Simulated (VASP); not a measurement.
Write the native input for VASP 6.6.1 that does the following.

* Task: single point
* Functional: PBEsol
* Potentials or basis: VASP PAW PBE potentials, release 64 (Cr_pv)
* Cutoff: 500 eV
* k mesh: 9 × 9 × 9
* Occupations: fermi-dirac, width 0.05 eV
* Spin: collinear spin, antiferromagnetic start
* Starting moments: [1.5, -1.5] μB
* Dipole correction: no
* Further INCAR settings: ALGO = Normal; EDIFF = 1e-06; NBANDS = 23

The structure of Cr lies in POSCAR:

```
Cr
1.0
    2.8147525001      0.0000000000      0.0000000000
    0.0000000000      2.8147525001      0.0000000000
    0.0000000000      0.0000000000      2.8147525001
Cr
2
Direct
    0.0000000000      0.0000000000      0.0000000000
    0.5000000000      0.5000000000      0.5000000000
```

These files were run (other wordings do the same):

INCAR

```
PREC = Accurate ; ENCUT = 500
EDIFF = 1E-6 ; ISMEAR = -1
SIGMA = 0.05 ; LREAL = False
LASPH = True ; NELM = 200
ALGO = Normal ; ISIF = 2
LWAVE = False ; LCHARG = False
ISPIN = 2 ; MAGMOM = 1.5 -1.5
LORBIT = 11 ; LMAXMIX = 4
GGA = PS ; NBANDS = 23
GGA_COMPAT = False
```

KPOINTS

```
regular mesh
0
Gamma
  9 9 9
```

Potentials or basis: VASP PAW PBE potentials, release 64 (Cr_pv).

The run is started by

```sh
$ cat potpaw_PBE.64/Cr_pv/POTCAR > POTCAR
$ mpirun -np 1 vasp_std > vasp.out
```

Results of the run:

- Pressure: 0.6 GPa
- Band gap on the k mesh: zero (filled and empty bands overlap)
- Net moment: 0.00 μB per cell
- Site moments: Cr +0.58, -0.58 μB
- Valence electrons inside the program's atomic spheres: Cr 11.14

Caveat: an empty level that is flat over the whole mesh can mark a ghost state of the potentials, or a narrow d or f band; the antiferromagnetic order is the one typed at the start, and another may lie lower; the PAW data sets were made with another functional, which shifts forces and pressure a little.

Wall time 69 s on 1 thread of AMD EPYC (Zen 3), with other jobs on the host, peak memory 0.13 GiB.
